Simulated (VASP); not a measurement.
Here is a VASP 6.6.1 calculation.

Contents of INCAR:

```
PREC     = Accurate       # precision mode
ENCUT    = 500            # plane-wave cutoff, eV
EDIFF    = 1E-6           # SCF threshold, eV
ISMEAR   = -1             # smearing method
SIGMA    = 0.08           # smearing width, eV
LREAL    = False          # projectors in reciprocal space
LASPH    = True           # aspherical terms in the spheres
NELM     = 120            # most SCF steps
ALGO     = Normal         # electronic algorithm
ISIF     = 2              # what is computed and relaxed
LWAVE    = False          # write WAVECAR
LCHARG   = False          # write CHGCAR
NBANDS   = 17             # bands
GGA_COMPAT= False
```

Contents of KPOINTS:

```
Automatic mesh
0
Gamma
  13 13 13
```

The input POSCAR:

```
Pt
1.0
    0.0000000000      2.6446547100      2.6446547100
    2.6446547100      0.0000000000      2.6446547100
    2.6446547100      2.6446547100      0.0000000000
Pt
2
Direct
   -0.1250000000     -0.1250000000     -0.1250000000
    0.1250000000      0.1250000000      0.1250000000
```

Potentials or basis: VASP PAW LDA potentials, release 64 (Pt).

Command:

```sh
$ cat potpaw_LDA.64/Pt/POTCAR > POTCAR
$ mpirun -np 1 vasp_std > vasp.out
```

Task: What does it give for the band gap on the k mesh?

Result: Zero (bands 10 and 11 overlap by 0.85 eV).

Task: Predict the pressure.

Result: 47.0 GPa.

Caveat: the cell stands under pressure; spin-orbit coupling is left out, which moves the levels of the heavy elements.

The LDA single point behind this (2 atoms in its input) needed 69 s on one MPI rank of Intel Xeon (Emerald Rapids). The host was shared, so the time is rough.
